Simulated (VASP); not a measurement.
# Mn (C2/c) in VASP: a series of runs

Runs on Mn. Level: PBE. Tasks: single point.

Everything below comes from runs of VASP 6.6.1. Logs are shortened: lines on timing, memory, paths and dates and some standing lists are left out, and cuts for length are marked.

### Step 1. The cell of the first run

The typed cell holds 2 atoms: a = 2.579 Å, b = 2.579 Å, c = 4.901 Å, α = 105.25°, β = 105.25°, γ = 120.00°.

This isn't the form of Mn at room conditions, which is a 58-atom cubic cell.

### Step 2. Single point, PBE (12.01 Å³/atom)

INCAR

```
PREC = Accurate
ENCUT = 500
EDIFF = 1E-6
ISMEAR = -1
SIGMA = 0.1
LREAL = F
LASPH = T
NELM = 120
ALGO = Normal
ISIF = 2
LWAVE = F
LCHARG = F
GGA = PE
NBANDS = 20
GGA_COMPAT = F
```

KPOINTS

```
Automatic mesh
0
Gamma
  18 18 9
```

POSCAR

```
Mn
1.0
   -1.7338507441      1.4252753239      1.2710764227
    1.4252753239     -1.7338507441      1.2710764227
    3.2128684824      3.2128684824     -1.8362328699
Mn
2
Direct
    0.9583538680      0.0416461320      0.0000000000
    0.7916461320      0.2083538680      0.5000000000
```

Potentials or basis: VASP PAW PBE potentials, release 64 (Mn_pv).

On the command line:

```
cat potpaw_PBE.64/Mn_pv/POTCAR > POTCAR
mpirun -np 1 vasp_std > vasp.out
```

OUTCAR:

```text
PREC = Accurate
   ENCUT = 500
   EDIFF = 1E-6
   ISMEAR = -1
   LREAL = F
   LASPH = T
   NELM = 120
   ISIF = 2
   GGA = PE

 ion  position               nearest neighbor table
   1  0.958  0.042  0.000-   2 2.56   2 2.56   2 2.56   2 2.56   2 2.56   2 2.56
   2  0.792  0.208  0.500-   1 2.56   1 2.56   1 2.56   1 2.56   1 2.56   1 2.56

  Warning from LATTYP: Got some problem with cell dimensions!
  Tried to take original basis but could not verify dimensions!
  LATTYP: Found a base centered monoclinic cell.
 ALAT       =     2.5793368662
 B/A-ratio  =     1.7321037004
 C/A-ratio  =     1.6157301628
 COS(beta)  =    -0.0002018314

  Lattice vectors:

 A1 = (   1.7338507441,  -1.4252753239,  -1.2710764227)
 A2 = (  -1.4252753239,   1.7338507441,  -1.2710764227)
 A3 = (   2.9042930622,   2.9042930622,   0.7059199755)

Analysis of symmetry for initial positions (statically):
=====================================================================
 Subroutine PRICEL returns:
 Original cell was already a primitive cell.

 Routine SETGRP: Setting up the symmetry group for a
 base centered monoclinic supercell.

 Subroutine GETGRP returns: Found  4 space group operations
 (whereof  2 operations were pure point group operations)
 out of a pool of  4 trial point group operations.

The static configuration has the point symmetry C_2 .
 The point group associated with its full space group is C_2h.

Analysis of symmetry for dynamics (positions and initial velocities):
=====================================================================
 Subroutine PRICEL returns:
 Original cell was already a primitive cell.

 Routine SETGRP: Setting up the symmetry group for a
 base centered monoclinic supercell.

 Subroutine GETGRP returns: Found  4 space group operations
 (whereof  2 operations were pure point group operations)
 out of a pool of  4 trial point group operations.

The dynamic configuration has the point symmetry C_2 .
 The point group associated with its full space group is C_2h.

 Subroutine INISYM returns: Found  4 space group operations
 (whereof  2 operations are pure point group operations),
 and found     1 'primitive' translations

----------------------------------------------------------------------------------------

                                     Primitive cell

  volume of cell :      24.0125

  direct lattice vectors                    reciprocal lattice vectors
    -1.733850744  1.425275324  1.271076423    -0.037482503  0.279060736  0.422690991
     1.425275324 -1.733850744  1.271076423     0.279060736 -0.037482503  0.422690991
     3.212868482  3.212868482 -1.836232870     0.167225193  0.167225193  0.040596760

  length of vectors
     2.579395942  2.579395942  4.900693719     0.507885328  0.507885328  0.239951302

  position of ions in fractional coordinates (direct lattice)
     0.958353868  0.041646132  1.000000000
     0.791646132  0.208353868  0.500000000

  ion indices of the primitive-cell ions
   primitive index   ion index
                 1           1
                 2           2

----------------------------------------------------------------------------------------

 KPOINTS: Automatic mesh

Automatic generation of k-mesh.
 Grid dimensions read from file:
 generate k-points for:   18   18    9

 Generating k-lattice:

  Cartesian coordinates                     Fractional coordinates (reciprocal lattice)
    -0.002082361  0.015503374  0.023482833     0.055555556  0.000000000 -0.000000000
     0.015503374 -0.002082361  0.023482833     0.000000000  0.055555556 -0.000000000
     0.018580577  0.018580577  0.004510751    -0.000000000 -0.000000000  0.111111111

  Length of vectors
     0.028215852  0.028215852  0.026661256

  Shift w.r.t. Gamma in fractional coordinates (k-lattice)
     0.000000000  0.000000000  0.000000000

 Subroutine IBZKPT returns following result:
 ===========================================

 Found    775 irreducible k-points:

 Following reciprocal coordinates:
            Coordinates               Weight
  0.000000  0.000000  0.000000      1.000000
  0.055556  0.000000 -0.000000      4.000000
  0.111111  0.000000 -0.000000      4.000000
  0.166667  0.000000  0.000000      4.000000
  0.222222  0.000000  0.000000      4.000000
  0.277778  0.000000 -0.000000      4.000000
[... 16 lines left out ...]
 -0.277778  0.055556  0.000000      4.000000
 -0.222222  0.055556  0.000000      4.000000
 [... further k-points ...]
   k-points           NKPTS =    775   k-points in BZ     NKDIM =    775   number of bands    NBANDS=     20
   number of dos      NEDOS =    301   number of ions     NIONS =      2
   total plane-waves  NPLWV =  14400
   dimension x,y,z NGX =    20 NGY =   20 NGZ =   36
   dimension x,y,z NGXF=    40 NGYF=   40 NGZF=   72
   ions per type =               2
   NGX,Y,Z   is equivalent  to a cutoff of  12.89, 12.89, 12.21 a.u.
   NGXF,Y,Z  is equivalent  to a cutoff of  25.78, 25.78, 24.42 a.u.
 SYSTEM =  unknown system
   PREC   = accura    normal or accurate (medium, high low for compatibility)
   ISTART =      0    job   : 0-new  1-cont  2-samecut
   ICHARG =      2    charge: 1-file 2-atom 10-const
   ISPIN  =      1    spin polarized calculation?
   LNONCOLLINEAR =      F non collinear calculations
   LSORBIT =      F    spin-orbit coupling
   LASPH  =      T    aspherical Exc in radial PAW
   ENCUT  =  500.0 eV  36.75 Ry    6.06 a.u.   4.70  4.70  8.94*2*pi/ulx,y,z
   NELM   =    120;   NELMIN=  2; NELMDL= -5     # of ELM steps
   EDIFF  = 0.1E-05   stopping-criterion for ELM
   LREAL  =      F    real-space projection
   EDIFFG = 0.1E-04   stopping-criterion for IOM
   NSW    =      0    number of steps for IOM
   IBRION =     -1    ionic relax: 0-MD 1-quasi-New 2-CG
   NFREE  =      0    steps in history (QN), initial steepest desc. (CG)
   ISIF   =      2    stress and relaxation
   ISYM   =      2    0-nonsym 1-usesym 2-fastsym
   POTIM  = 0.5000    time-step for ionic-motion
   TEBEG  =    0.0;   TEEND  =   0.0 temperature during run
   PSTRESS=    0.0 pullay stress
   NELECT =      26.0000    total number of electrons
   NUPDOWN=      -1.0000    fix difference up-down
   EMIN   =  10.00;   EMAX   =-10.00  energy-range for DOS
   EFERMI =   0.00;   METHOD = LEGACY
   ISMEAR =    -1;   SIGMA  =   0.10  broadening in eV -4-tet -1-fermi 0-gaus
   EFERMI_NEDOS =   21; number of points for ismear=-14 and -15
   IALGO  =     38    algorithm
   IMIX   =      4    mixing-type and parameters
     AMIX     =   0.40;   BMIX     =  1.00
     AMIX_MAG =   1.60;   BMIX_MAG =  1.00
  volume/ion in A,a.u.               =      12.01        81.02
  Fermi-wavevector in a.u.,A,eV,Ry     =   1.681075  3.176770 38.450223  2.826012
  Thomas-Fermi vector in A             =   2.764696
   LORBIT       =      0    0 simple, 1 ext, 2 COOP (PROOUT), +10 PAW based schemes
   GGA     = PE    functional components
   LHFCALC =     F    Hartree Fock is set to
   AEXX    =    0.0000 exact exchange contribution
   IVDW    =     0    specifies the selected vdW correction
   LEPSILON=     F    determine dielectric tensor
   LRPA    =     F    only Hartree local field effects (RPA)
 non-spin polarized calculation
  energy-cutoff  :      500.00
  volume of cell :       24.01
 maximum number of plane-waves:       625
   NGX =  9   NGY =  9   NGZ = 17

 number of electron      25.9999999 magnetization

 Free energy of the ion-electron system (eV)
  ---------------------------------------------------
  ext. energy  EPLUGINS =         0.00000000
  ---------------------------------------------------
  free energy    TOTEN  =       -17.71622319 eV

  energy without entropy =      -17.60392571  energy(sigma->0) =      -17.66007445

 E-fermi :   8.8932     XC(G=0): -13.3613

 val. band max:        8.8920722007   @ k =   0.4444   0.0556   0.3333
 cond. band min:       8.8954641821   @ k =  -0.2778  -0.4444   0.2222
 fundamental gap:      0.0033919814
 Fermi energy:         8.8932223768

 k-point     1 :       0.0000    0.0000    0.0000
  band No.  band energies     occupation
      1     -39.2256      2.00000
      2     -38.7778      2.00000
      3     -38.7777      2.00000
      4     -38.7029      2.00000
      5     -38.7029      2.00000
      6     -38.6879      2.00000
[... 12 lines left out ...]
     19      17.0073      0.00000
     20      28.8099      0.00000

 k-point     2 :       0.0556    0.0000   -0.0000
  band No.  band energies     occupation
      1     -39.2164      2.00000
      2     -38.7887      2.00000
      3     -38.7810      2.00000
      4     -38.7166      2.00000
      5     -38.7053      2.00000
      6     -38.6931      2.00000
[... 12 lines left out ...]
     19      17.1677      0.00000
     20      28.5082      0.00000

 k-point     3 :       0.1111    0.0000   -0.0000
  band No.  band energies     occupation
      1     -39.1907      2.00000
      2     -38.8197      2.00000
      3     -38.7897      2.00000
      4     -38.7588      2.00000
      5     -38.7124      2.00000
      6     -38.7047      2.00000
[... 12 lines left out ...]
     19      17.6719      0.00000
     20      27.3291      0.00000

 k-point     4 :       0.1667    0.0000    0.0000
  band No.  band energies     occupation
      1     -39.1541      2.00000
      2     -38.8650      2.00000
      3     -38.8231      2.00000
      4     -38.8023      2.00000
      5     -38.7243      2.00000
      6     -38.7215      2.00000
[... 429 lines left out ...]
 k-point    23 :      -0.2778    0.0556    0.0000
  band No.  band energies     occupation
      1     -39.1123      2.00000
      2     -38.9527      2.00000
      3     -38.9208      2.00000
      4     -38.8294      2.00000
      5     -38.7554      2.00000
      6     -38.7445      2.00000
[... 12 lines left out ...]
     19      20.0135      0.00000
     20      22.5654      0.00000

 k-point    24 :      -0.2222    0.0556    0.0000
  band No.  band energies     occupation
      1     -39.1402      2.00000
      2     -38.8955      2.00000
      3     -38.8645      2.00000
      4     -38.8105      2.00000
      5     -38.7353      2.00000
      6     -38.7264      2.00000
[... 12 lines left out ...]
     19      18.7138      0.00000
     20      24.4575      0.00000

 [... further k-points ...]

------------------------ aborting loop because EDIFF is reached ----------------------------------------

  FORCE on cell =-STRESS in cart. coord.  units (eV):
  Direction    XX          YY          ZZ          XY          YZ          ZX
  --------------------------------------------------------------------------------------
  -------------------------------------------------------------------------------------
  Total       -3.6956501     -3.6956501     -3.6774956     -0.0238975     -0.0068868     -0.0068867
  in kB     -246.5837824   -246.5837824   -245.3724683     -1.5945050     -0.4595043     -0.4595009
  external PRESSURE =    -246.1800110 kB  Pullay stress =       0.0000000 kB

 VOLUME and BASIS-vectors are now :
 -----------------------------------------------------------------------------
  energy-cutoff  :      500.00
  volume of cell :       24.01
      direct lattice vectors                 reciprocal lattice vectors
    -1.733850744  1.425275324  1.271076423    -0.037482503  0.279060736  0.422690991
     1.425275324 -1.733850744  1.271076423     0.279060736 -0.037482503  0.422690991
     3.212868482  3.212868482 -1.836232870     0.167225193  0.167225193  0.040596760

 POSITION                                       TOTAL-FORCE (eV/Angst)
 -----------------------------------------------------------------------------------
     -1.60229      1.29371      1.27108        -0.000549      0.000549     -0.000000
      0.53080      2.37349      0.35296         0.000549     -0.000549      0.000000
 -----------------------------------------------------------------------------------
    total drift:                               -0.000000     -0.000000      0.000000

  FREE ENERGIE OF THE ION-ELECTRON SYSTEM (eV)
  ---------------------------------------------------
  free  energy   TOTEN  =       -17.7162231927 eV

  energy  without entropy=      -17.6039257085  energy(sigma->0) =      -17.66007445
```

Run time: 2.4 min. Hardware: 1 thread of Oxide Virtual Turin-like, shared host; peak memory 0.33 GiB.

Results:

- Free energy: -17.7162 eV
- Pressure: -24.6 GPa
- Band gap on the k mesh: zero (bands 13 and 14 overlap by 1.83 eV)

Stress tensor (GPa, compression positive):
```
-24.66  -0.16  -0.05
 -0.16 -24.66  -0.05
 -0.05  -0.05 -24.54
```

Caveat: the cell stands under tension; the run has no spin polarisation. Spin polarisation is off, so any magnetic state and its effect on volume and gap are missing.

### Step 3. Single point, PBE

This run uses another cell than the first one, of 10.72 Å³/atom.

INCAR

```
SYSTEM = Mn
PREC = Accurate
ENCUT = 500
EDIFF = 1E-6
ISMEAR = -1
SIGMA = 0.1
LREAL = .False.
LASPH = .True.
NELM = 120
ALGO = Normal
ISIF = 2
LWAVE = .False.
LCHARG = .True.
GGA = PE
LELF = .True.
LVHAR = .True.
ISYM = 0
NBANDS = 20
GGA_COMPAT = .False.
```

KPOINTS

```
regular mesh
0
Gamma
  14 14 10
  0 0 0
```

POSCAR

```
Mn
1.0
   -1.6695741103      1.3724380769      1.2239555768
    1.3724380769     -1.6695741103      1.2239555768
    3.0937622839      3.0937622839     -1.7681607662
Mn
2
Direct
    0.9583538680      0.0416461320      0.0000000000
    0.7916461320      0.2083538680      0.5000000000
```

Potentials or basis: VASP PAW PBE potentials, release 64 (Mn_pv).

On the command line:

```
cat potpaw_PBE.64/Mn_pv/POTCAR > POTCAR
mpirun -np 1 vasp_std > vasp.out
```

Wall time 4.2 min (1 thread of Oxide Virtual Turin-like, shared host); peak memory 0.37 GiB.

The run converged. Its results:

- Free energy: -17.9346 eV
- Pressure: -0.2 GPa
- Band gap on the k mesh: zero (bands 13 and 14 overlap by 2.17 eV)

Stress tensor (GPa, compression positive):
```
-0.25 -0.07 -0.02
-0.07 -0.25 -0.02
-0.02 -0.02 -0.21
```

Levels at points of the mesh, in eV from the Fermi level:
```csv
k point,band 9,band 10,band 11,band 12,band 13,band 14,band 15,band 16,band 17,band 18
"(0.00, 0.00, 0.00)",-0.96,-0.96,-0.96,-0.48,-0.48,0.04,0.04,0.75,1.61,1.61
"(0.50, 0.00, 0.00)",-2.64,-2.64,0.18,0.18,0.85,0.85,1.94,1.94,3.18,3.18
"(0.00, 0.50, 0.00)",-2.64,-2.64,0.18,0.18,0.85,0.85,1.94,1.94,3.18,3.18
"(0.50, 0.50, 0.00)",-3.69,-1.36,-1.17,-0.93,-0.41,1.81,1.97,2.02,3.58,5.69
"(0.00, 0.00, 0.50)",-1.53,-1.53,-1.04,-1.04,-1.04,-1.04,1.18,1.18,1.19,1.19
"(0.50, 0.00, 0.50)",-3.69,-1.36,-1.17,-0.93,-0.41,1.81,1.97,2.02,3.58,5.69
"(0.00, 0.50, 0.50)",-3.69,-1.36,-1.17,-0.93,-0.41,1.81,1.97,2.02,3.58,5.69
"(0.50, 0.50, 0.50)",-2.64,-2.64,0.18,0.18,0.85,0.85,1.94,1.94,3.18,3.18
```

Caveat: the run has no spin polarisation. Spin polarisation is off, so any magnetic state and its effect on volume and gap are missing.
